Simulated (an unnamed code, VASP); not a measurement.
## Al3GaIr in VASP and in the unnamed code

Contents of INCAR:

```
SYSTEM = Al3GaIr
ALGO     = Normal         ! electronic algorithm
EDIFF    = 1E-7           ! SCF threshold, eV
EDIFFG   = -0.01          ! ionic threshold
ENCUT    = 600            ! plane-wave cutoff, eV
GGA      = PE             ! functional
IBRION   = 2              ! ionic algorithm
ISIF     = 3              ! what is computed and relaxed
ISMEAR   = 0              ! smearing method
LASPH    = .True.         ! aspherical terms in the spheres
LCHARG   = .False.        ! write CHGCAR
LREAL    = .False.        ! projectors in reciprocal space
LWAVE    = .False.        ! write WAVECAR
NELM     = 100            ! most SCF steps
NSW      = 100            ! ionic steps
PREC     = Accurate       ! precision mode
SIGMA    = 0.1            ! smearing width, eV
```

KPOINTS

```
k-points
0
Gamma
  8 8 8
  0 0 0
```

The input POSCAR:

```
Al3GaIr
1.0
    4.7630394220      0.0000000000      0.0000000000
    0.0000000000      4.7630394220      0.0000000000
    0.0000000000      0.0000000000      4.7630394220
Al Ga Ir
3 1 1
Direct
    0.5000000000      0.0000000000      0.0000000000
    0.0000000000      0.5000000000      0.0000000000
    0.0000000000      0.0000000000      0.5000000000
    0.5000000000      0.5000000000      0.5000000000
    0.0000000000      0.0000000000      0.0000000000
```

Input for the unnamed code:

```yaml
crystal:
  lattice:
    - [4.763039422, 0.0, 0.0]
    - [0.0, 4.763039422, 0.0]
    - [0.0, 0.0, 4.763039422]
  atoms:
    - { symbol: Al, position: [0.5, 0.0, 0.0] }
    - { symbol: Al, position: [0.0, 0.5, 0.0] }
    - { symbol: Al, position: [0.0, 0.0, 0.5] }
    - { symbol: Ga, position: [0.5, 0.5, 0.5] }
    - { symbol: Ir, position: [0.0, 0.0, 0.0] }
basis:
  ecutwfc: 420
kpoints:
  mp_grid: { grid: [8, 8, 8] }
hamiltonian:
  xc: pbe
scf:
  occupations: { method: gaussian, width: 0.1 }
output:
  forces: true
  stress: true
  eigenvalues: true
  write_density: true
  write_potential: true
  elf: true
  volumetric_format: npy
relax:
  adjacent_minimum: "off"
  f_tol: 0.01
  max_steps: 80
  cell: { stress_tol: 0.05 }
```

Change from the starting cell: species swapped into the Lu3PbC type (Pm-3m, No. 221).

Alike in both runs: task relaxation of cell and atoms; functional PBE; k mesh 8 × 8 × 8; occupations gaussian, width 0.1 eV; no spin polarisation.

|  | VASP | unnamed code |
| --- | --- | --- |
| version | VASP 6.6.1 | unnamed code |
| potentials or method | VASP PAW PBE potentials, release 64 (Al, Ga_d, Ir) | scalar-relativistic, plane waves, PAW |
| plane-wave cutoff (eV) | 600 | 420 |
| valence electrons in the cell | 31 | 39 |

```csv
,VASP,unnamed code,unnamed code less VASP
"gap on the k mesh at the Fermi level, each at its own relaxed structure (eV)",none,none,-
relaxed volume (Å³/atom),21.68,21.69,+0.006
relaxed length of the cell vector where the two differ most in proportion (Å),4.768,4.769,+0.0005
```

A gap of «none» marks a metal or a gap that the smearing closes. VASP's potentials hold 31 valence electrons a cell and the unnamed code's 39, so a difference there can come from the potentials and not from the codes.

Neither program's run includes spin-orbit coupling.

How long it took:

- unnamed code: 8.9 s of wall time on 1 thread of an Intel Xeon 6975P-C (Granite Rapids), started by `dft run input.yaml --threads 1 --pin off --max-ram 2560MiB --backend cpu --events-out ev --progress --plain --runs-dir out`.

Each time is that of a single run on a host shared with other jobs, which can slow it. The unnamed code's time covers its whole relaxation, of 3 steps. The unnamed code was a development build.
